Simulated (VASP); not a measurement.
Here is a VASP 6.6.1 calculation.

Contents of INCAR:

```
PREC = Accurate ; ENCUT = 500
EDIFF = 1E-6 ; ISMEAR = 0
SIGMA = 0.15 ; LREAL = False
LASPH = True ; NELM = 120
ALGO = Normal ; ISIF = 2
LWAVE = False ; LCHARG = False
GGA = PE ; NBANDS = 36
GGA_COMPAT = False
```

Contents of KPOINTS:

```
regular mesh
0
Gamma
  3 3 2
```

The input POSCAR:

```
ZnCd2SeS2
1.0
    5.3114420549      0.0000000034      0.0000000000
   -2.6557210305      4.5998437486      0.0000000000
    0.0000000000      0.0000000000      4.9698460851
Zn Cd Se S
1 2 1 2
Direct
    0.0000000000      0.0000000000      0.0000000000
    0.3333333333      0.6666666667      0.0000000000
    0.6666666667      0.3333333333      0.0000000000
    0.0000000000      0.0000000000      0.5000000000
    0.3333333333      0.6666666667      0.5000000000
    0.6666666667      0.3333333333      0.5000000000
```

Potentials or basis: VASP PAW PBE potentials, release 64 (Zn, Cd, Se, S).

Launch:

```console
$ cat potpaw_PBE.64/Zn/POTCAR potpaw_PBE.64/Cd/POTCAR potpaw_PBE.64/Se/POTCAR potpaw_PBE.64/S/POTCAR > POTCAR
$ mpirun -np 1 vasp_std > vasp.out
```

Task: Predict the pressure.

Result: 0.7 GPa.

Task: Predict the band gap on the k mesh.

Result: Zero (bands 27 and 28 overlap by 2.12 eV).

Caveat: the k points lie up to 0.63 Å⁻¹ apart, too coarse for converged energies and pressures of a metal.

The PBE single point behind this (6 atoms in its input) took 56 s of wall time on one MPI rank of AMD EPYC 7R13. The host was shared with other jobs.
